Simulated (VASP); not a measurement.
Write the native input for VASP 6.6.1 that does the following.

```
Task                   : single point
Functional             : r2SCAN
Potentials or basis    : VASP PAW PBE potentials, release 64 (Zr_sv, O)
Cutoff                 : 520 eV
k mesh                 : 8 × 8 × 6
Occupations            : gaussian, width 0.01 eV
Spin                   : no spin polarisation
Dipole correction      : no
Further INCAR settings : ALGO = Normal; EDIFF = 1e-07; NBANDS = 33
```

Crystal: ZrO2.

```xyz
6
Lattice="3.6010 0.0000 0.0000 0.0000 3.4926 0.0000 0.0000 0.0000 5.2272" Properties=species:S:1:pos:R:3 pbc="T T T"
Zr    0.0000    0.0000   -0.0107
Zr    1.8005    1.7463    2.6243
O     0.0000    1.7463    1.0582
O     0.0000    1.7463    3.6552
O     1.8005    0.0000    1.5554
O     1.8005    0.0000    4.1856
```

This cell differs from its parent crystal: uniaxial y strain -3.0%.

These files were run (other wordings do the same):

POSCAR

```
ZrO2
1.0
    3.6010266379      0.0000000000      0.0000000000
    0.0000000000      3.4926357361      0.0000000000
    0.0000000000      0.0000000000      5.2271836010
Zr O
2 4
Direct
    0.0000000000      0.0000000000     -0.0020540040
    0.5000000000      0.5000000000      0.5020540040
    0.0000000000      0.5000000000      0.2024486981
    0.0000000000      0.5000000000      0.6992582584
    0.5000000000      0.0000000000      0.2975513019
    0.5000000000      0.0000000000      0.8007417416
```

INCAR.step1

```
  PREC = Accurate
  ENCUT = 520
  ISMEAR = 0
  SIGMA = 0.01
  LREAL = F
  LASPH = T
  NELM = 80
  NBANDS = 33
  GGA = PE
  ALGO = Normal
  EDIFF = 1E-4
  LWAVE = T
  LCHARG = F
```

INCAR.step2

```
  PREC = Accurate
  ENCUT = 520
  EDIFF = 1E-7
  ISMEAR = 0
  SIGMA = 0.01
  LREAL = F
  LASPH = T
  NELM = 80
  ALGO = Normal
  ISIF = 2
  LWAVE = F
  LCHARG = T
  METAGGA = R2SCAN
  LMIXTAU = T
  LELF = T
  LVHAR = T
  NBANDS = 33
  ISTART = 1
```

KPOINTS

```
regular mesh
0
Gamma
  8 8 6
```

Potentials or basis: VASP PAW PBE potentials, release 64 (Zr_sv, O).

Command:

```sh
$ cat potpaw_PBE.64/Zr_sv/POTCAR potpaw_PBE.64/O/POTCAR > POTCAR
$ cp INCAR.step1 INCAR
$ mpirun -np 1 vasp_std > vasp.out
$ cp INCAR.step2 INCAR
$ mpirun -np 1 vasp_std > vasp.out
```

Results of the run:

```
Pressure               : 7.9 GPa
Largest force          : 0.033 eV/Å
Band gap on the k mesh : 4.65 eV (least direct gap 4.73 eV)
```

Caveat: the cell differs from its parent crystal (uniaxial y strain -3.0%); the cell stands under pressure; the PAW data sets were made with another functional, which shifts forces and pressure a little.

Run time: 7.3 min on 1 thread of Intel(R) Xeon(R) Platinum 8488C (Sapphire Rapids), with other jobs on the host, peak memory 0.3 GiB.
